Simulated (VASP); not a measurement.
# Sn12PO23 (a cell with a defect) in VASP: electric field gradients with r2SCAN

Aim: the electric field gradients of Sn12PO23 (a cell with a defect) with r2SCAN.

Program: VASP 6.6.1. These are calculated values, not measurements. Logs are shortened: lines on timing, memory, paths and dates and some standing lists are left out, and cuts for length are marked.

**1. The cell of the first run**

The cell holds a defect, 36 atoms: a = 6.701 Å, b = 6.701 Å, c = 9.559 Å, α = 90.00°, β = 90.00°, γ = 90.00°.

**2. Electric field gradients, r2SCAN**

Contents of POSCAR:

```
Sn12PO23
1.0
    4.7380000000      4.7380000000      0.0000000000
   -4.7380000000      4.7380000000      0.0000000000
    0.0000000000      0.0000000000      9.5595000000
Sn P O
12 1 23
Direct
   -0.0373236477      0.0000000000      0.0000000000
    0.0024400431      0.0000000000      0.3346502082
    0.0024400431      0.0000000000      0.6653497918
    0.5008406198      0.5000000000      0.0000000000
    0.5089917122      0.5000000000      0.3348236616
    0.5089917122      0.5000000000      0.6651763384
    0.5143788405      0.0000000000      0.1804015279
    0.4921235063      0.0000000000      0.5000000000
    0.5143788405      0.0000000000      0.8195984721
   -0.0032297059      0.5000000000      0.1685827180
    0.0145893890      0.5000000000      0.5000000000
   -0.0032297059      0.5000000000      0.8314172820
    0.2914885286      0.0000000000      0.0000000000
    0.3037298967      0.0000000000      0.3374932316
    0.3037298967      0.0000000000      0.6625067684
    0.8077886438      0.5000000000      0.0000000000
    0.8123045991      0.5000000000      0.3416953184
    0.8123045991      0.5000000000      0.6583046816
    0.5209764529      0.3091719174      0.1711650413
    0.4954197561      0.3050692354      0.5000000000
    0.5209764529      0.3091719174      0.8288349587
   -0.0288874105      0.8020101575      0.1748380479
    0.0090230142      0.8049644676      0.5000000000
   -0.0288874105      0.8020101575      0.8251619521
    0.6823778805      0.0000000000      0.0000000000
    0.6974690234      0.0000000000      0.3447050956
    0.6974690234      0.0000000000      0.6552949044
    0.1948589764      0.5000000000      0.0000000000
    0.2019227872      0.5000000000      0.3295426779
    0.2019227872      0.5000000000      0.6704573221
    0.5209764529      0.6908280826      0.1711650413
    0.4954197561      0.6949307646      0.5000000000
    0.5209764529      0.6908280826      0.8288349587
   -0.0288874105      0.1979898425      0.1748380479
    0.0090230142      0.1950355324      0.5000000000
   -0.0288874105      0.1979898425      0.8251619521
```

Contents of INCAR.step1:

```
PREC     = Accurate       # precision mode
ENCUT    = 520            # plane-wave cutoff, eV
ISMEAR   = -1             # smearing method
SIGMA    = 0.01           # smearing width, eV
LREAL    = Auto         
LASPH    = True           # aspherical terms in the spheres
NELM     = 100            # most SCF steps
NELECT   = 312.0        
NBANDS   = 180            # bands
GGA      = PE             # functional
ALGO     = Normal         # electronic algorithm
EDIFF    = 1E-4           # SCF threshold, eV
LWAVE    = True           # write WAVECAR
LCHARG   = False          # write CHGCAR
LUSENCCL = False
```

Contents of INCAR.step2:

```
PREC     = Accurate       # precision mode
ENCUT    = 520            # plane-wave cutoff, eV
EDIFF    = 1E-8           # SCF threshold, eV
ISMEAR   = -1             # smearing method
SIGMA    = 0.01           # smearing width, eV
LREAL    = Auto         
LASPH    = True           # aspherical terms in the spheres
NELM     = 100            # most SCF steps
ALGO     = Normal         # electronic algorithm
ISIF     = 2              # what is computed and relaxed
LWAVE    = False          # write WAVECAR
LCHARG   = False          # write CHGCAR
METAGGA  = R2SCAN         # meta-GGA
LMIXTAU  = True         
LEFG     = True         
NELECT   = 312.0        
NBANDS   = 180            # bands
ISTART   = 1            
LUSENCCL = False
```

Contents of KPOINTS:

```
Automatic mesh
0
Gamma
  3 3 2
```

Potentials or basis: VASP PAW PBE potentials, release 64 (Sn_d, P, O).

The run is started by

```bash
> cat potpaw_PBE.64/Sn_d/POTCAR potpaw_PBE.64/P/POTCAR potpaw_PBE.64/O/POTCAR > POTCAR
> cp INCAR.step1 INCAR
> mpirun -np 1 vasp_std > vasp.out
> cp INCAR.step2 INCAR
> mpirun -np 1 vasp_std > vasp.out
```

OUTCAR:

```text
PREC = Accurate
   ENCUT = 520
   EDIFF = 1E-8
   ISMEAR = -1
   LREAL = Auto
   LASPH = True
   NELM = 100
   ISIF = 2
   METAGGA = R2SCAN
   NELECT = 312.0
   ISTART = 1

 ion  position               nearest neighbor table
   1  0.963  0.000  0.000-  25 1.88  24 2.13  22 2.13  34 2.13  36 2.13  13 2.20   2 3.21   3 3.21
                             7 3.46   9 3.46  10 3.72  12 3.72  10 3.72  12 3.72
   2  0.002  0.000  0.335-  14 2.02  22 2.03  34 2.03  26 2.05  23 2.05  35 2.05   3 3.16   1 3.21
                             7 3.59   8 3.64  11 3.71  11 3.71  10 3.71  10 3.71   7 3.73
   3  0.002  0.000  0.665-  15 2.02  24 2.03  36 2.03  27 2.05  35 2.05  23 2.05   2 3.16   1 3.21
                             9 3.59   8 3.64  11 3.71  11 3.71  12 3.71  12 3.71   9 3.73
   4  0.501  0.500  0.000-  28 2.05  16 2.06  21 2.08  19 2.08  31 2.08  33 2.08   5 3.20   6 3.20
                            10 3.69  12 3.69  10 3.74  12 3.74
   5  0.509  0.500  0.335-  19 2.02  31 2.02  17 2.03  20 2.05  32 2.05  29 2.06   6 3.16   4 3.20
                            10 3.63   7 3.66   7 3.66  11 3.67   8 3.71   8 3.71  11 3.74
   6  0.509  0.500  0.665-  21 2.02  33 2.02  18 2.03  32 2.05  20 2.05  30 2.06   5 3.16   4 3.20
                            12 3.63   9 3.66   9 3.66  11 3.67   8 3.71   8 3.71  11 3.74
   7  0.514  0.000  0.180-  26 1.99  25 2.06  14 2.06  19 2.07  31 2.07  13 2.28   8 3.06   9 3.45
                             1 3.46   2 3.59   5 3.66   5 3.66   2 3.73
   8  0.492  0.000  0.500-  14 2.00  15 2.00  26 2.02  27 2.02  20 2.04  32 2.04   7 3.06   9 3.06
                             2 3.64   3 3.64   5 3.71   6 3.71   5 3.71   6 3.71
   9  0.514  0.000  0.820-  27 1.99  25 2.06  15 2.06  21 2.07  33 2.07  13 2.28   8 3.06   7 3.45
                             1 3.46   3 3.59   6 3.66   6 3.66   3 3.73
  10  0.997  0.500  0.169-  22 2.03  34 2.03  16 2.05  29 2.06  17 2.07  28 2.09  11 3.17  12 3.22
                             5 3.63   4 3.69   2 3.71   2 3.71   1 3.72   1 3.72   4 3.74
  11  0.015  0.500  0.500-  17 2.03  18 2.03  23 2.04  35 2.04  30 2.06  29 2.06  10 3.17  12 3.17
                             5 3.67   6 3.67   2 3.71   3 3.71   2 3.71   3 3.71   5 3.74   6 3.74
  12  0.997  0.500  0.831-  24 2.03  36 2.03  16 2.05  30 2.06  18 2.07  28 2.09  11 3.17  10 3.22
                             6 3.63   4 3.69   3 3.71   3 3.71   1 3.72   1 3.72   4 3.74
  13  0.291  0.000  0.000-   1 2.20   7 2.28   9 2.28
  14  0.304  0.000  0.337-   8 2.00   2 2.02   7 2.06
  15  0.304  0.000  0.663-   8 2.00   3 2.02   9 2.06
  16  0.808  0.500  0.000-  10 2.05  12 2.05   4 2.06
  17  0.812  0.500  0.342-  11 2.03   5 2.03  10 2.07
  18  0.812  0.500  0.658-  11 2.03   6 2.03  12 2.07
[... 16 lines left out ...]
  35  0.009  0.195  0.500-  11 2.04   3 2.05   2 2.05
  36  0.971  0.198  0.825-  12 2.03   3 2.03   1 2.13

  LATTYP: Found a simple tetragonal cell.
 ALAT       =     6.7005438585
 C/A-ratio  =     1.4266752374

  Lattice vectors:

 A1 = (   4.7380000000,   4.7380000000,   0.0000000000)
 A2 = (  -4.7380000000,   4.7380000000,   0.0000000000)
 A3 = (   0.0000000000,   0.0000000000,   9.5595000000)

[... 1609 lines left out ...]
  external PRESSURE =     185.9473519 kB  Pullay stress =       0.0000000 kB

 VOLUME and BASIS-vectors are now :
 -----------------------------------------------------------------------------
  energy-cutoff  :      520.00
  volume of cell :      429.20
      direct lattice vectors                 reciprocal lattice vectors
     4.738000000  4.738000000  0.000000000     0.105529759  0.105529759 -0.000000000
    -4.738000000  4.738000000  0.000000000    -0.105529759  0.105529759  0.000000000
     0.000000000  0.000000000  9.559500000     0.000000000 -0.000000000  0.104607982

 POSITION                                       TOTAL-FORCE (eV/Angst)
 -----------------------------------------------------------------------------------
      4.56116      4.56116      0.00000         0.077501      0.077501      0.000000
      0.01156      0.01156      3.19909        -0.039988     -0.039988     -0.018385
      0.01156      0.01156      6.36041        -0.039988     -0.039988      0.018385
      0.00398      4.74198      0.00000         0.052072      0.052072      0.000000
      0.04260      4.78060      3.20075         0.019463      0.019463     -0.034516
      0.04260      4.78060      6.35875         0.019463      0.019463      0.034516
[... 28 lines left out ...]
     -0.88133      0.96683      4.77975         0.009001      0.003702      0.000000
      3.66306      5.53921      7.88814        -0.010725      0.024655     -0.073500
 -----------------------------------------------------------------------------------
    total drift:                               -0.023326     -0.023326      0.000015

  FREE ENERGIE OF THE ION-ELECTRON SYSTEM (eV)
  ---------------------------------------------------
  free  energy   TOTEN  =      -494.5588476333 eV

  energy  without entropy=     -494.5564407291  energy(sigma->0) =     -494.55764418

 Electric field gradients (V/A^2)
---------------------------------------------------------------------
 ion       V_xx      V_yy      V_zz      V_xy      V_xz      V_yz
---------------------------------------------------------------------
   1     -76.051   -76.051   152.102  -304.334     0.000     0.000
   2      23.334    23.334   -46.667   -12.661   -16.262   -16.262
   3      23.334    23.334   -46.667   -12.661    16.262    16.262
   4      26.349    26.349   -52.698   -49.260     0.000     0.000
   5      31.147    31.147   -62.294   -11.998     7.825     7.825
   6      31.147    31.147   -62.294   -11.998    -7.825    -7.825
[... 28 lines left out ...]
  35     -31.311   -11.033    42.345   -79.132    -0.000     0.000
  36     -26.901    -3.155    30.057   -77.015   -31.232    -4.640
---------------------------------------------------------------------

 Electric field gradients after diagonalization (V/A^2)
 (convention: |V_zz| > |V_xx| > |V_yy|)
----------------------------------------------------------------------
 ion       V_xx      V_yy      V_zz     asymmetry (V_yy - V_xx)/ V_zz
----------------------------------------------------------------------
   1     228.284   152.102  -380.385       0.200
   2      35.994    18.757   -54.752       0.315
   3      35.994    18.757   -54.752       0.315
   4     -52.698   -22.912    75.609       0.394
   5      43.145    20.626   -63.770       0.353
   6      43.145    20.626   -63.770       0.353
[... 28 lines left out ...]
  35      58.607    42.345  -100.952       0.161
  36      70.688    27.895   -98.583       0.434
----------------------------------------------------------------------

           NMR quadrupolar parameters

 Cq : quadrupolar parameter    Cq=e*Q*V_zz/h
 eta: asymmetry parameters     (V_yy - V_xx)/ V_zz
 Q  : nuclear electric quadrupole moment in mb (millibarn)
----------------------------------------------------------------------
 ion       Cq(MHz)       eta       Q (mb)
----------------------------------------------------------------------
   1      -0.920       0.200       1.000
   2      -0.132       0.315       1.000
   3      -0.132       0.315       1.000
   4       0.183       0.394       1.000
   5      -0.154       0.353       1.000
   6      -0.154       0.353       1.000
[... 28 lines left out ...]
  35      -0.244       0.161       1.000
  36      -0.238       0.434       1.000
----------------------------------------------------------------------
```

It took 10 min on 1 × NVIDIA H100 80GB with 1 thread of AMD EPYC 7R13 (Zen 3), shared host; peak memory 1.7 GiB.

Results:

```
Free energy                             : -494.5588 eV
Largest force                           : 0.167 eV/Å
Largest electric field gradient by atom : Sn -380.4, -54.8, +75.6, -63.8, -213.6, -59.4, +74.2, -53.3 (each value once); P -68.8; O -90.2, -100.3, -101.0, -100.4, -99.4, -98.6, -93.8, -101.3, -109.2, -100.1 (each value once) V/Å²
```

Forces in eV/Å, atoms in the order of the input:
```
Sn   0.078  0.078  0.000
Sn  -0.040 -0.040 -0.018
Sn  -0.040 -0.040  0.018
Sn   0.052  0.052  0.000
Sn   0.019  0.019 -0.035
Sn   0.019  0.019  0.035
Sn  -0.044 -0.044 -0.155
Sn   0.032  0.032  0.000
Sn  -0.044 -0.044  0.155
Sn  -0.046 -0.046 -0.022
Sn  -0.061 -0.061  0.000
Sn  -0.046 -0.046  0.022
P   -0.062 -0.062  0.000
O    0.016  0.016  0.065
O    0.016  0.016 -0.065
O    0.012  0.012  0.000
O    0.002  0.002  0.005
O    0.002  0.002 -0.005
O   -0.035  0.047  0.066
O   -0.003  0.032  0.000
O   -0.035  0.047 -0.066
O    0.025 -0.011  0.073
O    0.004  0.009  0.000
O    0.025 -0.011 -0.073
O    0.115  0.115  0.000
O   -0.030 -0.030 -0.014
O   -0.030 -0.030  0.014
O    0.004  0.004  0.000
O   -0.009 -0.009  0.023
O   -0.009 -0.009 -0.023
O    0.047 -0.035  0.066
O    0.032 -0.003  0.000
O    0.047 -0.035 -0.066
O   -0.011  0.025  0.073
O    0.009  0.004  0.000
O   -0.011  0.025 -0.073
```

Electric field gradients, principal values (V/Å²):
| atom | least | middle | greatest (by size) |
| --- | --- | --- | --- |
| 1 Sn | 152.102 | 228.284 | -380.385 |
| 2 Sn | 18.757 | 35.994 | -54.752 |
| 3 Sn | 18.757 | 35.994 | -54.752 |
| 4 Sn | -22.912 | -52.698 | 75.609 |
| 5 Sn | 20.626 | 43.145 | -63.770 |
| 6 Sn | 20.626 | 43.145 | -63.770 |
| 7 Sn | 90.179 | 123.382 | -213.560 |
| 8 Sn | 23.239 | 36.203 | -59.442 |
| 9 Sn | 90.179 | 123.382 | -213.560 |
| 10 Sn | -36.907 | -37.306 | 74.213 |
| 11 Sn | 8.329 | 45.009 | -53.338 |
| 12 Sn | -36.907 | -37.306 | 74.213 |
| 13 P | 33.712 | 35.123 | -68.835 |
| 14 O | 19.431 | 70.754 | -90.185 |
| 15 O | 19.431 | 70.754 | -90.185 |
| 16 O | 45.801 | 54.544 | -100.345 |
| 17 O | 40.900 | 60.108 | -101.008 |
| 18 O | 40.900 | 60.108 | -101.008 |
| 19 O | 37.630 | 62.724 | -100.354 |
| 20 O | 44.171 | 55.214 | -99.385 |
| 21 O | 37.630 | 62.724 | -100.354 |
| 22 O | 27.895 | 70.688 | -98.583 |
| 23 O | 42.345 | 58.607 | -100.952 |
| 24 O | 27.895 | 70.688 | -98.583 |
| 25 O | 45.046 | 48.780 | -93.826 |
| 26 O | 42.538 | 58.809 | -101.346 |
| 27 O | 42.538 | 58.809 | -101.346 |
| 28 O | 46.090 | 63.069 | -109.158 |
| 29 O | 48.283 | 51.836 | -100.119 |
| 30 O | 48.283 | 51.836 | -100.119 |
| 31 O | 37.630 | 62.724 | -100.354 |
| 32 O | 44.171 | 55.214 | -99.385 |
| 33 O | 37.630 | 62.724 | -100.354 |
| 34 O | 27.895 | 70.688 | -98.583 |
| 35 O | 42.345 | 58.607 | -100.952 |
| 36 O | 27.895 | 70.688 | -98.583 |

Caveat: the cell carries a net charge on a neutralising background, which shifts energy and pressure; the cell is charged against a uniform background, so pressure and absolute levels hang on convention; without QUAD_EFG the Cq values of the log hold for a quadrupole moment of 1 mb, not for the nuclei; the PAW data sets were made with another functional, which shifts forces and pressure a little.
